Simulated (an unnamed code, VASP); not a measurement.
Two plane-wave programs on CdTe

```xyz
2
Lattice="0.0000 3.1816 3.1816 3.1816 0.0000 3.1816 3.1816 3.1816 0.0000" Properties=species:S:1:pos:R:3 pbc="T T T"
Cd    0.0000    0.0000    0.0000
Te    1.5908    1.5908    1.5908
```

Change from the starting cell: hydrostatic strain -3.0%.

Alike in both runs: task single point; functional r2SCAN; k mesh 6 × 6 × 6; occupations fermi-dirac, width 0.02 eV; non-collinear spin, spin-orbit coupling.

|  | VASP | unnamed code |
| --- | --- | --- |
| version | VASP 6.6.1 | unnamed code |
| potentials or method | VASP PAW PBE potentials, release 64 (Cd, Te) | plane waves, PAW |
| plane-wave cutoff (eV) | 520 | 500 |
| valence electrons in the cell | 18 | 36 |

The unnamed code gave:

- pressure (GPa): 4.5

**Question.** Estimate VASP's values.

**Answer.** Pressure (GPa): 4.7.

VASP's potentials were made for PBE, not for r2SCAN. With one functional, cell and mesh, what is left measures potentials, basis and numerics. VASP's potentials hold 18 valence electrons a cell and the unnamed code's 36, so a difference there can come from the potentials and not from the codes.

Cost of the runs:

- unnamed code: 4 s of wall time on 1 NVIDIA H100 GPU, with 2 threads of an AMD EPYC 7R13 (Zen 3).

Each run was timed once on a shared host, so it is rough. A time includes anything else that the run computed. The unnamed code was a development build.
